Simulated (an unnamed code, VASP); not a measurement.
CdI2: VASP beside the unnamed code

```
Cd I
1.0
    -4.22143    0.00000    0.00000
    -2.11072   -3.65587    0.00000
     0.00000    0.00000   15.94778
Cd I
2 4
Direct
  0.00000 0.00000 0.21865
  0.00000 0.00000 0.65594
  0.33333 0.33333 0.76277
  0.33333 0.33333 0.32547
  0.66667 0.66667 0.11182
  0.66667 0.66667 0.54912
```

Alike in both runs: task single point; functional PBEsol; k mesh 7 × 7 × 2; occupations gaussian, width 0.05 eV; no spin polarisation.

|  | VASP | unnamed code |
| --- | --- | --- |
| version | VASP 6.6.1 | unnamed code |
| potentials or method | VASP PAW PBE potentials, release 64 (Cd, I) | scalar-relativistic, plane waves, PAW |
| plane-wave cutoff (eV) | 500 | 420 |
| valence electrons in the cell | 52 | 108 |

```tsv
	VASP	unnamed code	unnamed code less VASP
gap on the k mesh at the Fermi level (eV)	2.43	2.44	+0.010
least direct gap on the mesh (eV)	2.60	2.61	+0.008
pressure (GPa)	0.1	0.0	-0.13
rms of the force components (eV/Å)	0.011	0.003	-0.0088
```

VASP's potentials were made for PBE, not for PBEsol. Atom by atom the forces differ by 0.012 eV/Å (rms over components). VASP's potentials hold 52 valence electrons a cell and the unnamed code's 108, so a difference there can come from the potentials and not from the codes.

Neither program's run includes spin-orbit coupling.

Time and hardware:

- unnamed code: 5.5 s of wall time on 2 threads of an Intel Xeon at 2.8 GHz (Skylake/Cascade Lake), started by `dft run input.yaml --threads 2 --pin off --max-ram 5120MiB --backend cpu --events-out ev --progress --plain --runs-dir out`.

Each run was timed once on a host shared with other jobs, which can slow it. A time includes anything else that the run computed. The unnamed code was a development build. These times show the scale of the cost.
